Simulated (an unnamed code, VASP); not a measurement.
# InSbH2 in VASP and in the unnamed code

```
In Sb H
1.0
     4.64532    0.00000    0.00000
    -2.32266    4.02297    0.00000
     0.00000    0.00000   18.77456
In Sb H
1 1 2
Direct
  0.33333 0.66667 0.25431
  0.66667 0.33333 0.21305
  0.14678 0.57339 0.32941
  0.85322 0.42661 0.32941
```

Alike in both runs: task single point; functional PBE; dispersion D3(BJ); k mesh 6 × 6 × 1; occupations gaussian, width 0.05 eV; no spin polarisation.

|  | VASP | unnamed code |
| --- | --- | --- |
| version | VASP 6.6.1 | unnamed code |
| potentials or method | VASP PAW PBE potentials, release 64 (In_d, Sb, H), cutoff 400 eV | scalar-relativistic, plane waves, PAW |
| valence electrons in the cell | 20 | 30 |

```csv
,VASP,unnamed code,unnamed code less VASP
gap on the k mesh at the Fermi level (eV),0.26,0.26,-0.002
least direct gap on the mesh (eV),0.57,0.57,+0.002
rms of the force components (eV/Å),1.500,1.513,+0.0127
```

Atom by atom the forces differ by 0.014 eV/Å (rms over components). VASP's potentials hold 20 valence electrons a cell and the unnamed code's 30, so a difference there can come from the potentials and not from the codes. The unnamed code's warnings: structure snapped to symmetry.

Spin-orbit coupling is off throughout.

Time and hardware:

- unnamed code: 6 s of wall time on 1 thread of an Intel Xeon Platinum 8488C (Sapphire Rapids), started by `dft run input.yaml --threads 1 --pin off --max-ram 3072MiB --backend cpu --events-out ev --progress --plain --runs-dir out`.

Each run was timed once on a host shared with other jobs, which can slow it. A time includes anything else that the run computed. The unnamed code was a development build. These times show the scale of the cost.
